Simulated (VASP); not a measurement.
Write the native input for VASP 6.6.1 that does the following.

```
Task                   : single point
Functional             : PBE
Potentials or basis    : VASP PAW PBE potentials, release 64 (Co, Ti_sv)
Cutoff                 : 520 eV
k mesh                 : 9 × 9 × 1
Occupations            : fermi-dirac, width 0.05 eV
Spin                   : collinear spin, ferromagnetic start
Starting moments       : [2.0, 2.0, 2.0, 2.0, 1.0, 1.0, 1.0, 1.0] μB
Dipole correction      : yes
Further INCAR settings : ALGO = Normal; EDIFF = 1e-06; NBANDS = 56
```

The structure of TiCo lies in POSCAR:

```
TiCo
1.0
    2.9861109900      0.0000000000      0.0000000000
    0.0000000000      2.9861109900      0.0000000000
    0.0000000000      0.0000000000     25.4513884650
Co Ti
4 4
Direct
    0.5000000000      0.5000000000      0.2946794046
    0.5000000000      0.5000000000      0.4120054591
    0.5000000000      0.5000000000      0.5289307478
    0.5000000000      0.5000000000      0.6453435657
    0.0000000000      0.0000000000      0.3533424319
    0.0000000000      0.0000000000      0.4706684864
    0.0000000000      0.0000000000      0.5874961267
    0.0000000000      0.0000000000      0.7035030784
```

One way to write it, as run:

INCAR

```
PREC     = Accurate       # precision mode
ENCUT    = 520            # plane-wave cutoff, eV
EDIFF    = 1E-6           # SCF threshold, eV
ISMEAR   = -1             # smearing method
SIGMA    = 0.05           # smearing width, eV
LREAL    = False          # projectors in reciprocal space
LASPH    = True           # aspherical terms in the spheres
NELM     = 150            # most SCF steps
ALGO     = Normal         # electronic algorithm
ISIF     = 2              # what is computed and relaxed
LWAVE    = False          # write WAVECAR
LCHARG   = False          # write CHGCAR
ISPIN    = 2              # spin polarisation
MAGMOM   = 2 2 2 2 1 1 1 1 # initial moments
LORBIT   = 11             # projections on sites
LMAXMIX  = 4              # l up to which the mixer works
LDIPOL   = True         
IDIPOL   = 3            
DIPOL    = 0.5 0.5 0.499
GGA      = PE             # functional
NBANDS   = 56             # bands
```

KPOINTS

```
Automatic mesh
0
Gamma
  9 9 1
```

Potentials or basis: VASP PAW PBE potentials, release 64 (Co, Ti_sv).

The run is started by

```bash
$ cat potpaw_PBE.64/Co/POTCAR potpaw_PBE.64/Ti_sv/POTCAR > POTCAR
$ mpirun -np 1 vasp_std > vasp.out
```

It gave:

The largest force is 1.563 eV/Å, the net moment is 4.12 μB per cell and the site moments are Co +1.11, +0.87, +0.80, +0.95; Ti -0.29, -0.08, -0.09, +0.68 μB. The valence electrons inside the program's atomic spheres are Co 8.00, 8.29, 8.30 (each value once); Ti 10.27, 10.29, 10.19 (each value once).

It took 39 min on 1 thread of AMD EPYC (Zen 3), with other jobs on the host, peak memory 0.53 GiB.
